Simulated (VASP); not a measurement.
# HoO3 in VASP: notebook

Runs on HoO3. Level: PBE. Tasks: single point.

Program: VASP 6.6.1. These are calculated values, not measurements. Logs are shortened: lines on timing, memory, paths and dates and some standing lists are left out, and cuts for length are marked.

## Step 1: The cell of the first run

The typed cell holds 4 atoms: a = 4.401 Å, b = 4.401 Å, c = 4.402 Å, α = 90.00°, β = 90.00°, γ = 90.00°.

The cell was built from a structure type or drawn by symmetry, and may not be a known phase.

## Step 2: Single point, PBE

Contents of INCAR:

```
PREC = Accurate
ENCUT = 600
EDIFF = 1E-6
ISMEAR = 0
SIGMA = 0.1
LREAL = F
LASPH = T
NELM = 200
ALGO = Normal
ISIF = 2
LWAVE = F
LCHARG = T
GGA = PE
LELF = T
LVHAR = T
NBANDS = 22
GGA_COMPAT = F
LMAXMIX = 6
```

Contents of KPOINTS:

```
Automatic mesh
0
Gamma
  4 4 4
```

Contents of POSCAR:

```
HoO3
1.0
    4.4011111137      0.0000000000      0.0000000000
    0.0000000000      4.4011111137      0.0000000000
    0.0000000000      0.0000000000      4.4022906678
Ho O
1 3
Direct
    0.5000000000      0.5000000000      0.5000000000
    0.5000000000      0.5000000000      0.0000000000
    0.0000000000      0.5000000000      0.5000000000
    0.5000000000      0.0000000000      0.5000000000
```

Potentials or basis: VASP PAW PBE potentials, release 64 (Ho_3, O), 4f in core.

Started as:

```sh
$ cat potpaw_PBE.64/Ho_3/POTCAR potpaw_PBE.64/O/POTCAR > POTCAR
$ mpirun -np 1 vasp_std > vasp.out
```

OUTCAR:

```text
PREC = Accurate
   ENCUT = 600
   EDIFF = 1E-6
   ISMEAR = 0
   LREAL = F
   LASPH = T
   NELM = 200
   ISIF = 2
   GGA = PE

 ion  position               nearest neighbor table
   1  0.500  0.500  0.500-   3 2.20   4 2.20   4 2.20   3 2.20   2 2.20   2 2.20
   2  0.500  0.500  0.000-   1 2.20   1 2.20
   3  0.000  0.500  0.500-   1 2.20   1 2.20
   4  0.500  0.000  0.500-   1 2.20   1 2.20

  LATTYP: Found a simple tetragonal cell.
 ALAT       =     4.4011111137
 C/A-ratio  =     1.0002680128

  Lattice vectors:

 A1 = (   4.4011111137,   0.0000000000,   0.0000000000)
 A2 = (   0.0000000000,   4.4011111137,   0.0000000000)
 A3 = (   0.0000000000,   0.0000000000,   4.4022906678)

Analysis of symmetry for initial positions (statically):
=====================================================================
 Subroutine PRICEL returns:
 Original cell was already a primitive cell.

 Routine SETGRP: Setting up the symmetry group for a
 simple tetragonal supercell.

 Subroutine GETGRP returns: Found 16 space group operations
 (whereof 16 operations were pure point group operations)
 out of a pool of 16 trial point group operations.

The static configuration has the point symmetry D_4h.

Analysis of symmetry for dynamics (positions and initial velocities):
=====================================================================
 Subroutine PRICEL returns:
 Original cell was already a primitive cell.

 Routine SETGRP: Setting up the symmetry group for a
 simple tetragonal supercell.

 Subroutine GETGRP returns: Found 16 space group operations
 (whereof 16 operations were pure point group operations)
 out of a pool of 16 trial point group operations.

The dynamic configuration has the point symmetry D_4h.

 Subroutine INISYM returns: Found 16 space group operations
 (whereof 16 operations are pure point group operations),
 and found     1 'primitive' translations

----------------------------------------------------------------------------------------

                                     Primitive cell

  volume of cell :      85.2714

  direct lattice vectors                    reciprocal lattice vectors
     4.401111114  0.000000000  0.000000000     0.227215350  0.000000000  0.000000000
     0.000000000  4.401111114  0.000000000     0.000000000  0.227215350  0.000000000
     0.000000000  0.000000000  4.402290668     0.000000000  0.000000000  0.227154469

  length of vectors
     4.401111114  4.401111114  4.402290668     0.227215350  0.227215350  0.227154469

  position of ions in fractional coordinates (direct lattice)
     0.500000000  0.500000000  0.500000000
     0.500000000  0.500000000  0.000000000
     0.000000000  0.500000000  0.500000000
     0.500000000  0.000000000  0.500000000

  ion indices of the primitive-cell ions
   primitive index   ion index
                 1           1
                 2           2
                 3           3
                 4           4

----------------------------------------------------------------------------------------

 KPOINTS: Automatic mesh

Automatic generation of k-mesh.
 Grid dimensions read from file:
 generate k-points for:    4    4    4

 Generating k-lattice:

  Cartesian coordinates                     Fractional coordinates (reciprocal lattice)
     0.056803837  0.000000000  0.000000000     0.250000000  0.000000000  0.000000000
     0.000000000  0.056803837  0.000000000     0.000000000  0.250000000  0.000000000
     0.000000000  0.000000000  0.056788617     0.000000000  0.000000000  0.250000000

  Length of vectors
     0.056803837  0.056803837  0.056788617

  Shift w.r.t. Gamma in fractional coordinates (k-lattice)
     0.000000000  0.000000000  0.000000000

 Subroutine IBZKPT returns following result:
 ===========================================

 Found     18 irreducible k-points:

 Following reciprocal coordinates:
            Coordinates               Weight
  0.000000  0.000000  0.000000      1.000000
  0.250000  0.000000  0.000000      4.000000
  0.500000  0.000000  0.000000      2.000000
  0.250000  0.250000  0.000000      4.000000
  0.500000  0.250000  0.000000      4.000000
  0.500000  0.500000  0.000000      1.000000
[... 10 lines left out ...]
  0.500000  0.250000  0.500000      4.000000
  0.500000  0.500000  0.500000      1.000000
   k-points           NKPTS =     18   k-points in BZ     NKDIM =     18   number of bands    NBANDS=     22
   number of dos      NEDOS =    301   number of ions     NIONS =      4
   total plane-waves  NPLWV =  46656
   dimension x,y,z NGX =    36 NGY =   36 NGZ =   36
   dimension x,y,z NGXF=    72 NGYF=   72 NGZF=   72
   ions per type =               1   3
   NGX,Y,Z   is equivalent  to a cutoff of  13.60, 13.60, 13.59 a.u.
   NGXF,Y,Z  is equivalent  to a cutoff of  27.20, 27.20, 27.19 a.u.
 SYSTEM =  unknown system
   PREC   = accura    normal or accurate (medium, high low for compatibility)
   ISTART =      0    job   : 0-new  1-cont  2-samecut
   ICHARG =      2    charge: 1-file 2-atom 10-const
   ISPIN  =      1    spin polarized calculation?
   LNONCOLLINEAR =      F non collinear calculations
   LSORBIT =      F    spin-orbit coupling
   LASPH  =      T    aspherical Exc in radial PAW
   ENCUT  =  600.0 eV  44.10 Ry    6.64 a.u.   8.79  8.79  8.79*2*pi/ulx,y,z
   NELM   =    200;   NELMIN=  2; NELMDL= -5     # of ELM steps
   EDIFF  = 0.1E-05   stopping-criterion for ELM
   LREAL  =      F    real-space projection
   EDIFFG = 0.1E-04   stopping-criterion for IOM
   NSW    =      0    number of steps for IOM
   IBRION =     -1    ionic relax: 0-MD 1-quasi-New 2-CG
   NFREE  =      0    steps in history (QN), initial steepest desc. (CG)
   ISIF   =      2    stress and relaxation
   ISYM   =      2    0-nonsym 1-usesym 2-fastsym
   POTIM  = 0.5000    time-step for ionic-motion
   TEBEG  =    0.0;   TEEND  =   0.0 temperature during run
   PSTRESS=    0.0 pullay stress
   NELECT =      27.0000    total number of electrons
   NUPDOWN=      -1.0000    fix difference up-down
   EMIN   =  10.00;   EMAX   =-10.00  energy-range for DOS
   EFERMI =   0.00;   METHOD = LEGACY
   ISMEAR =     0;   SIGMA  =   0.10  broadening in eV -4-tet -1-fermi 0-gaus
   EFERMI_NEDOS =   21; number of points for ismear=-14 and -15
   IALGO  =     38    algorithm
   IMIX   =      4    mixing-type and parameters
     AMIX     =   0.40;   BMIX     =  1.00
     AMIX_MAG =   1.60;   BMIX_MAG =  1.00
  volume/ion in A,a.u.               =      21.32       143.86
  Fermi-wavevector in a.u.,A,eV,Ry     =   1.115822  2.108598 16.940056  1.245059
  Thomas-Fermi vector in A             =   2.252430
   LORBIT       =      0    0 simple, 1 ext, 2 COOP (PROOUT), +10 PAW based schemes
   GGA     = PE    functional components
   LHFCALC =     F    Hartree Fock is set to
   AEXX    =    0.0000 exact exchange contribution
   IVDW    =     0    specifies the selected vdW correction
   LEPSILON=     F    determine dielectric tensor
   LRPA    =     F    only Hartree local field effects (RPA)
 non-spin polarized calculation
 Gauss-broadening in eV      SIGMA  =   0.10
  energy-cutoff  :      600.00
  volume of cell :       85.27
 maximum number of plane-waves:      2897
 NGX is ok and might be reduce to    36
   NGX = 17   NGY = 17   NGZ = 17

 number of electron      26.9999977 magnetization

 Free energy of the ion-electron system (eV)
  ---------------------------------------------------
  ext. energy  EPLUGINS =         0.00000000
  ---------------------------------------------------
  free energy    TOTEN  =       -23.49237511 eV

  energy without entropy =      -23.40302409  energy(sigma->0) =      -23.44769960

 E-fermi :  -3.2140     XC(G=0):  -7.6688

 val. band max:       -3.2177996408   @ k =   0.2500   0.0000   0.2500
 cond. band min:      -3.1799615310   @ k =   0.5000   0.2500   0.2500
 fundamental gap:      0.0378381098
 Fermi energy:        -3.2139522489

 k-point     1 :       0.0000    0.0000    0.0000
  band No.  band energies     occupation
      1     -23.2702      2.00000
      2     -23.2702      2.00000
      3     -23.2694      2.00000
      4     -19.0253      2.00000
      5     -18.7543      2.00000
      6     -18.7530      2.00000
[... 14 lines left out ...]
     21       7.2901      0.00000
     22      10.5283      0.00000

 k-point     2 :       0.2500    0.0000    0.0000
  band No.  band energies     occupation
      1     -23.5504      2.00000
      2     -23.2669      2.00000
      3     -23.2661      2.00000
      4     -18.9426      2.00000
      5     -18.7506      2.00000
      6     -18.2171      2.00000
[... 14 lines left out ...]
     21       7.6096      0.00000
     22       9.4341      0.00000

 k-point     3 :       0.5000    0.0000    0.0000
  band No.  band energies     occupation
      1     -23.7862      2.00000
      2     -23.2636      2.00000
      3     -23.2628      2.00000
      4     -18.9275      2.00000
      5     -18.7479      2.00000
      6     -17.6157      2.00000
[... 14 lines left out ...]
     21       7.4968      0.00000
     22      10.0540      0.00000

 k-point     4 :       0.2500    0.2500    0.0000
  band No.  band energies     occupation
      1     -23.5489      2.00000
      2     -23.5448      2.00000
      3     -23.2628      2.00000
      4     -18.8509      2.00000
      5     -18.2581      2.00000
      6     -18.1799      2.00000
[... 14 lines left out ...]
     21       8.2455      0.00000
     22       9.4569      0.00000

 k-point     5 :       0.5000    0.2500    0.0000
  band No.  band energies     occupation
      1     -23.7824      2.00000
      2     -23.5433      2.00000
      3     -23.2595      2.00000
      4     -18.8403      2.00000
      5     -18.2169      2.00000
      6     -17.6134      2.00000
[... 14 lines left out ...]
     21       8.1845      0.00000
     22      10.0943      0.00000

 k-point     6 :       0.5000    0.5000    0.0000
  band No.  band energies     occupation
      1     -23.7787      2.00000
      2     -23.7787      2.00000
      3     -23.2562      2.00000
      4     -18.8307      2.00000
      5     -17.6111      2.00000
      6     -17.6111      2.00000
[... 14 lines left out ...]
     21       7.8460      0.00000
     22       8.1620      0.00000

 k-point     7 :       0.0000    0.0000    0.2500
  band No.  band energies     occupation
      1     -23.5488      2.00000
      2     -23.2669      2.00000
      3     -23.2669      2.00000
      4     -18.9436      2.00000
      5     -18.7516      2.00000
      6     -18.2168      2.00000
[... 174 lines left out ...]
      6     -17.6147      2.00000
[... 14 lines left out ...]
     21       8.1869      0.00000
     22      10.0940      0.00000

 k-point    15 :       0.5000    0.0000    0.5000
  band No.  band energies     occupation
      1     -23.7787      2.00000
      2     -23.7764      2.00000
      3     -23.2571      2.00000
      4     -18.8328      2.00000
      5     -17.6123      2.00000
      6     -17.6111      2.00000
[... 14 lines left out ...]
     21       7.8454      0.00000
     22       8.1615      0.00000

 k-point    16 :       0.2500    0.2500    0.5000
  band No.  band energies     occupation
      1     -23.7764      2.00000
      2     -23.5417      2.00000
      3     -23.5377      2.00000
      4     -18.2668      2.00000
      5     -18.1750      2.00000
      6     -17.6124      2.00000
[... 14 lines left out ...]
     21       9.2619      0.00000
     22       9.3933      0.00000

 k-point    17 :       0.5000    0.2500    0.5000
  band No.  band energies     occupation
      1     -23.7749      2.00000
      2     -23.7726      2.00000
      3     -23.5362      2.00000
      4     -18.2183      2.00000
      5     -17.6101      2.00000
      6     -17.6089      2.00000
[... 14 lines left out ...]
     21       8.4015      0.00000
     22       9.1435      0.00000

 k-point    18 :       0.5000    0.5000    0.5000
  band No.  band energies     occupation
      1     -23.7712      2.00000
      2     -23.7712      2.00000
      3     -23.7689      2.00000
      4     -17.6079      2.00000
      5     -17.6066      2.00000
      6     -17.6066      2.00000
[... 14 lines left out ...]
     21      10.0387      0.00000
     22      10.0405      0.00000

------------------------ aborting loop because EDIFF is reached ----------------------------------------

  FORCE on cell =-STRESS in cart. coord.  units (eV):
  Direction    XX          YY          ZZ          XY          YZ          ZX
  --------------------------------------------------------------------------------------
  -------------------------------------------------------------------------------------
  Total        0.4361134      0.4361134      0.3617212      0.0000000      0.0000000      0.0000000
  in kB        8.1942011      8.1942011      6.7964344      0.0000000      0.0000000      0.0000000
  external PRESSURE =       7.7282789 kB  Pullay stress =       0.0000000 kB

 VOLUME and BASIS-vectors are now :
 -----------------------------------------------------------------------------
  energy-cutoff  :      600.00
  volume of cell :       85.27
      direct lattice vectors                 reciprocal lattice vectors
     4.401111114  0.000000000  0.000000000     0.227215350  0.000000000  0.000000000
     0.000000000  4.401111114  0.000000000     0.000000000  0.227215350  0.000000000
     0.000000000  0.000000000  4.402290668     0.000000000  0.000000000  0.227154469

 POSITION                                       TOTAL-FORCE (eV/Angst)
 -----------------------------------------------------------------------------------
      2.20056      2.20056      2.20115         0.000000      0.000000      0.000000
      2.20056      2.20056      0.00000         0.000000      0.000000      0.000000
      0.00000      2.20056      2.20115         0.000000      0.000000      0.000000
      2.20056      0.00000      2.20115         0.000000      0.000000      0.000000
 -----------------------------------------------------------------------------------
    total drift:                                0.000000      0.000000      0.000000

  FREE ENERGIE OF THE ION-ELECTRON SYSTEM (eV)
  ---------------------------------------------------
  free  energy   TOTEN  =       -23.4923751141 eV

  energy  without entropy=      -23.4030240886  energy(sigma->0) =      -23.44769960
```

Run time: 22 s. Hardware: 1 thread of Intel Xeon 6975P-C (Granite Rapids), shared host; peak memory 0.22 GiB.

What came out:

- Free energy: -23.4924 eV
- Pressure: 0.8 GPa
- Band gap on the k mesh: zero (an odd number of electrons rules out a gap without spin polarisation)

Levels at points of the mesh, in eV from the Fermi level:
| k point | band 11 | band 12 | band 13 | band 14 | band 15 | band 16 |
| --- | --- | --- | --- | --- | --- | --- |
| (0.00, 0.00, 0.00) | -0.22 | -0.22 | 0.08 | 0.08 | 0.08 | 6.69 |
| (0.50, 0.00, 0.00) | -0.51 | -0.51 | -0.34 | 0.04 | 0.04 | 7.32 |
| (0.50, 0.50, 0.00) | -0.76 | -0.52 | -0.52 | -0.11 | 0.33 | 8.63 |
| (0.00, 0.00, 0.50) | -0.51 | -0.51 | -0.34 | 0.04 | 0.04 | 7.32 |
| (0.50, 0.00, 0.50) | -0.76 | -0.52 | -0.52 | -0.11 | 0.33 | 8.63 |
| (0.50, 0.50, 0.50) | -1.82 | -1.82 | 0.33 | 0.33 | 0.33 | 9.67 |

Caveat: spin-orbit coupling is left out, which moves the levels of the heavy elements; the 4f electrons are frozen in the core, so they carry no moment and show no levels; an odd number of electrons without spin polarisation forces a metal; a magnetic or distorted state may lie lower; the run has no spin polarisation.

(Continued in part 2 of 2.)
